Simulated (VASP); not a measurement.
A run of VASP 6.6.1 is set up as follows.

File INCAR:

```
SYSTEM = TiGeCl
  ALGO = Normal
  EDIFF = 1E-6
  ENCUT = 500
  GGA = PE
  GGA_COMPAT = .False.
  ISIF = 2
  ISMEAR = 0
  LASPH = .True.
  LCHARG = .False.
  LREAL = .False.
  LWAVE = .False.
  NBANDS = 42
  NELM = 120
  PREC = Accurate
  SIGMA = 0.1665
```

File KPOINTS:

```
k-points
0
Gamma
  9 9 4
  0 0 0
```

File POSCAR:

```
TiGeCl
1.0
    3.6346720000      0.0000000000      0.0000000000
    0.0000000000      3.6346720000      0.0000000000
    0.0000000000      0.0000000000      8.0638830000
Ti Ge Cl
2 2 2
Direct
    0.2500000000      0.2500000000      0.2487500000
    0.7500000000      0.7500000000      0.7512500000
    0.7500000000      0.2500000000      0.0000000000
    0.2500000000      0.7500000000      0.0000000000
    0.2500000000      0.2500000000      0.6155600000
    0.7500000000      0.7500000000      0.3844400000
```

Potentials or basis: VASP PAW PBE potentials, release 64 (Ti_sv, Ge_d, Cl).

Command:

```sh
$ cat potpaw_PBE.64/Ti_sv/POTCAR potpaw_PBE.64/Ge_d/POTCAR potpaw_PBE.64/Cl/POTCAR > POTCAR
$ mpirun -np 1 vasp_std > vasp.out
```

Estimate the pressure.

-0.8 GPa.

What does it give for the band gap on the k mesh?

Zero (bands 33 and 34 overlap by 1.19 eV).

What does it give for the largest force?

0.366 eV/Å.

Forces on the atoms (eV/Å):
```
Ti   0.000  0.000 -0.366
Ti   0.000  0.000  0.366
Ge   0.000  0.000  0.000
Ge   0.000  0.000  0.000
Cl   0.000  0.000  0.298
Cl   0.000  0.000 -0.298
```

Cost: the PBE single point behind this (6 atoms in its input) took 69 s of wall time on one MPI rank of Intel Xeon 8481C. The host was shared, so the time is rough.
